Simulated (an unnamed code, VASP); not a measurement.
# C in VASP and in the unnamed code

```
CELL_PARAMETERS angstrom
2.50984 0.00000 0.00000
-1.25492 2.17358 0.00000
0.00000 0.00000 8.28032
ATOMIC_POSITIONS crystal
C 0.08888 0.06506 0.09293
C 0.91112 0.93494 0.59293
C 0.91112 0.93494 0.40707
C 0.08888 0.06506 0.90707
C 0.40589 0.71978 0.15550
C 0.59411 0.28022 0.65550
C 0.26077 0.61355 0.34450
C 0.73923 0.38645 0.84450
```

Change from the starting cell: mode 4 (400.3 1/cm) frozen in, largest displacement -0.200 Å.

Alike in both runs: task single point; functional r2SCAN; k mesh 12 × 12 × 4; occupations gaussian, width 0.05 eV; no spin polarisation.

|  | VASP | unnamed code |
| --- | --- | --- |
| version | VASP 6.6.1 | unnamed code |
| potentials or method | VASP PAW PBE potentials, release 64 (C) | scalar-relativistic, plane waves, PAW |
| plane-wave cutoff (eV) | 520 | 500 |
| valence electrons in the cell | 32 | 32 |

```tsv
	VASP	unnamed code	unnamed code less VASP
gap on the k mesh at the Fermi level (eV)	4.43	4.45	+0.022
least direct gap on the mesh (eV)	5.44	5.48	+0.043
pressure (GPa)	1.8	0.7	-1.10
traceless stress, the component that is largest in VASP (GPa)	-2.68	-2.70	-0.020
rms of the force components (eV/Å)	0.751	0.752	+0.0008
```

VASP's potentials were made for PBE, not for r2SCAN. Atom by atom the forces differ by 0.012 eV/Å (rms over components).

Cost of the runs:

- unnamed code: 5.6 s of wall time on 2 threads of an AMD EPYC 9R45 (Zen 5), started by `dft run input.yaml --threads 2 --pin off --max-ram 5120MiB --backend cpu --events-out ev --progress --plain --runs-dir out`.

Each run was timed once on a host shared with other jobs, which can slow it. A time includes anything else that the run computed. The unnamed code was a development build.
